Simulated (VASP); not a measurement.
Runs of VASP 6.6.1 on Te. The structure is that of space group Im-3m (No. 229), or close to it. The cells are those of the table. 

| task | cell | cutoff (eV) | gap on the mesh (eV) | pressure (GPa) |
| --- | --- | --- | --- | --- |
| electric field gradients | a = 3.269 Å, angles 109.5°, 1 atom | 520 | none | 3.8 |
| single point | a = 3.402 Å, angles 109.5°, 1 atom | 520 | none | -2.8 |
| single point | a = 3.369 Å, angles 109.5°, 1 atom | 520 | none | -1.6 |
| electric field gradients | a = 3.402 Å, angles 109.5°, 1 atom | 520 | none | -2.8 |
| relaxation of cell and atoms | relaxed from a = 2.862 Å, angles 109.5°, 1 atom | 600 | none | 0.0 |
| electric field gradients | a = 3.336 Å, angles 109.5°, 1 atom | 520 | none | (a) |
| single point | a = 3.269 Å, angles 109.5°, 1 atom | 520 | none | 3.8 |

Alike in all rows: level PBE; potentials or basis VASP PAW PBE potentials, release 64 (Te); no spin polarisation; k mesh 14 × 14 × 14; smearing fermi-dirac 0.05 eV.

Fill in the values left out.

(a) -0.1.

Caveats: spin-orbit coupling is left out, which moves the levels of the heavy elements.

A k mesh can miss the band edges, and the runs leave out spin-orbit coupling on Te.

A gap of «none» marks levels without a gap at the run's occupations.

Timing: 7 timed runs behind this took 4.8 to 33 s of wall time each (median 11 s), on one MPI rank of Intel Xeon 6975P-C (Granite Rapids). For example: PBE single point (3 runs), 4.8 to 11 s each; PBE cell relaxation, 33 s. Launch command: `mpirun -np 1 vasp_std > vasp.out`. Each time covers all that its run computed. The hosts were shared, so the times are rough.
